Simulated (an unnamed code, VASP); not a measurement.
## LaLu2N3: VASP beside the unnamed code

The input INCAR:

```
SYSTEM = LaLu2N3
PREC = Accurate
ENCUT = 600
EDIFF = 1E-7
ISMEAR = 0
SIGMA = 0.1
LREAL = .FALSE.
LASPH = .TRUE.
NELM = 80
ALGO = Normal
ISIF = 3
LWAVE = .FALSE.
LCHARG = .FALSE.
GGA = PE
IBRION = 2
NSW = 100
EDIFFG = -0.01
```

File KPOINTS:

```
Automatic mesh
0
G
  12 12 4
  0 0 0
```

Contents of POSCAR:

```
LaLu2N3
1.0
    3.8373050380      0.0000000000      0.0000000000
   -1.9186525190      3.3232036450      0.0000000000
    0.0000000000      0.0000000000     10.0619137459
La Lu N
1 2 3
Direct
    0.0000000000      0.0000000000      0.0000000000
    0.0000000000      0.0000000000      0.6449949666
    0.0000000000      0.0000000000      0.3550050334
    0.5000000000      0.0000000000      0.5000000000
    0.0000000000      0.5000000000      0.5000000000
    0.5000000000      0.5000000000      0.5000000000
```

Input for the unnamed code:

```yaml
crystal:
  lattice:
    - [3.837305038, 0.0, 0.0]
    - [-1.918652519, 3.323203645, 0.0]
    - [0.0, 0.0, 10.0619137459]
  atoms:
    - { symbol: La, position: [0.0, 0.0, 0.0] }
    - { symbol: Lu, position: [0.0, 0.0, 0.6449949666] }
    - { symbol: Lu, position: [0.0, 0.0, 0.3550050334] }
    - { symbol: "N", position: [0.5, 0.0, 0.5] }
    - { symbol: "N", position: [0.0, 0.5, 0.5] }
    - { symbol: "N", position: [0.5, 0.5, 0.5] }
basis:
  ecutwfc: 420
kpoints:
  mp_grid: { grid: [12, 12, 4] }
hamiltonian:
  xc: pbe
scf:
  occupations: { method: gaussian, width: 0.1 }
output:
  forces: true
  stress: true
  eigenvalues: true
  write_density: true
  write_potential: true
  elf: true
  volumetric_format: npy
relax:
  adjacent_minimum: "off"
  f_tol: 0.01
  max_steps: 80
  cell: { stress_tol: 0.05 }
```

Alike in both runs: task relaxation of cell and atoms; functional PBE; k mesh 12 × 12 × 4; occupations gaussian, width 0.1 eV; no spin polarisation.

```csv
,VASP,unnamed code
version,VASP 6.6.1,unnamed code
potentials or method,"VASP PAW PBE potentials, release 64 (La, Lu, N)","scalar-relativistic, plane waves, PAW"
plane-wave cutoff (eV),600,420
valence electrons in the cell,76,76
```

VASP gave:

| Property | Result |
| --- | --- |
| gap on the k mesh at the Fermi level, each at its own relaxed structure (eV) | none |
| relaxed volume (Å³/atom) | 21.59 |
| relaxed length of the cell vector where the two differ most in proportion (Å) | 3.863 |

**Question.** Which values does the unnamed code return?

**Answer.** gap on the k mesh at the Fermi level, each at its own relaxed structure (eV): none; relaxed volume (Å³/atom): 21.57; relaxed length of the cell vector where the two differ most in proportion (Å): 3.861.

A gap of «none» marks a metal or a gap that the smearing closes.

Spin-orbit coupling is off throughout.

How long it took:

- unnamed code: 180 s of wall time on 1 thread of an Arm Neoverse V2, started by `dft run input.yaml --threads 1 --pin off --max-ram 2560MiB --backend cpu --events-out ev --progress --plain --runs-dir out`.

Each time is that of a single run on a shared host, so it is rough. The unnamed code's time covers its whole relaxation, of 7 steps. The unnamed code was a development build.
